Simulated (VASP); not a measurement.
Runs of VASP 6.6.1 on TeWO. The structure is that of space group P3m1 (No. 156), or close to it. The cells are those of the table. 

```csv
level,cell,smearing,gap on the mesh (eV),largest force (eV/Å)
r2SCAN,"a = 3.236, b = 3.236, c = 30.645 Å, angles 90.0, 90.0, 120.0°, 3 atoms",gaussian 0.01 eV,(a),0.12
PBE,"a = 3.236, b = 3.236, c = 30.645 Å, angles 90.0, 90.0, 120.0°, 3 atoms",fermi-dirac 0.02 eV,0.55,0.40
PBE,"a = 3.173, b = 3.161, c = 30.645 Å, angles 90.0, 90.0, 120.1°, 3 atoms",fermi-dirac 0.02 eV,0.74,0.40
r2SCAN,"a = 3.173, b = 3.173, c = 30.645 Å, angles 90.0, 90.0, 120.0°, 3 atoms",gaussian 0.01 eV,(b),0.13
PBE,"a = 3.157, b = 3.169, c = 30.645 Å, angles 90.0, 90.0, 119.9°, 3 atoms",fermi-dirac 0.02 eV,0.74,0.40
```

Alike in all rows: task single point; potentials or basis VASP PAW PBE potentials, release 64 (W_sv, O, Te); no spin polarisation; k mesh 12 × 12 × 1; cutoff (eV) 520.

Q: Fill in the values left out.

A: (a) 0.65; (b) 0.86.

Caveats: spin-orbit coupling is left out, which moves the levels of the heavy elements; the PAW data sets were made with another functional, which shifts forces and pressure a little (some runs).

A k mesh can miss the band edges, and the runs leave out spin-orbit coupling on Te, W.

Wall times with 3 atoms in the input: PBE single point (3 runs), 1.9 to 4.9 min each; r2SCAN single point (2 runs), 6.4 to 8.3 min each. They ran on one MPI rank of AMD EPYC 9R45 (Zen 5). Launch command: `mpirun -np 1 vasp_std > vasp.out`. Each time covers all that its run computed. The hosts were shared with other jobs.
